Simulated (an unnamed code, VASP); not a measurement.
**Two plane-wave programs on CoBi**

```xyz
2
Lattice="0.0000 2.7003 2.7003 2.7003 0.0000 2.7003 2.7003 2.7003 0.0000" Properties=species:S:1:pos:R:3 pbc="T T T"
Co    0.0000    0.0000    0.0000
Bi    2.7003    2.7003    2.7003
```

Alike in both runs: functional PBE; k mesh 13 × 13 × 13; occupations fermi-dirac, width 0.05 eV; collinear spin.

The unnamed code relaxed the structure, and its values are those at the end. VASP's run is a single point on that final structure, the one shown.

```csv
,VASP,unnamed code
version,VASP 6.6.1,unnamed code
potentials or method,"VASP PAW PBE potentials, release 64 (Co, Bi_d)","PAW with the unnamed code's default frozen-core files, scalar-relativistic"
plane-wave cutoff (eV),600,420
valence electrons in the cell,24,32
```

|  | VASP | unnamed code | unnamed code less VASP |
| --- | --- | --- | --- |
| pressure (GPa) | -0.1 | 0.0 | +0.09 |
| net moment per atom (μB) | 0.27 | 0.27 | +0.003 |
| size of the moment on the site where the two differ most (μB) | 0.03 | 0.02 | -0.013 |

Site moments also hang on the region over which each program counts them. VASP's potentials hold 24 valence electrons a cell and the unnamed code's 32, so a difference there can come from the potentials and not from the codes.

Spin-orbit coupling is off throughout.
